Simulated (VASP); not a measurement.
A run of VASP 6.6.1:

INCAR

```
SYSTEM = Mg4TlF3
PREC = Accurate ; ENCUT = 600
EDIFF = 1E-7 ; ISMEAR = 0
SIGMA = 0.1 ; LREAL = .False.
LASPH = .True. ; NELM = 120
ALGO = Normal ; ISIF = 3
LWAVE = .False. ; LCHARG = .False.
GGA = PE ; IBRION = 2
NSW = 90 ; EDIFFG = -0.04
GGA_COMPAT = .False. ; NELMIN = 4
```

Contents of KPOINTS:

```
Automatic mesh
0
Gamma
  4 4 4
  0 0 0
```

Contents of POSCAR:

```
Mg4TlF3
1.0
    4.7911880200      0.0000000000      0.0000000000
    0.0000000000      4.7911880200      0.0000000000
    0.0000000000      0.0000000000      4.7911880200
Mg Tl F
4 1 3
Direct
    0.5000000000      0.0000000000      0.0000000000
    0.5000000000      0.5000000000      0.5000000000
    0.0000000000      0.0000000000      0.5000000000
    0.0000000000      0.5000000000      0.0000000000
    0.0000000000      0.0000000000      0.0000000000
    0.0000000000      0.5000000000      0.5000000000
    0.5000000000      0.0000000000      0.5000000000
    0.5000000000      0.5000000000      0.0000000000
```

Potentials or basis: VASP PAW PBE potentials, release 64 (Mg, Tl_d, F).

Launch:

```console
$ cat potpaw_PBE.64/Mg/POTCAR potpaw_PBE.64/Tl_d/POTCAR potpaw_PBE.64/F/POTCAR > POTCAR
$ mpirun -np 1 vasp_std > vasp.out
```

Hardware: 1 thread of Intel Xeon 8481C, with other jobs on the host.

Question: How long does it take, and how much memory?

Answer: Wall time 2.7 min on 1 thread of Intel Xeon 8481C (shared host), peak memory 0.27 GiB. Counts: scf iterations 37, k points 10, ion steps 3.
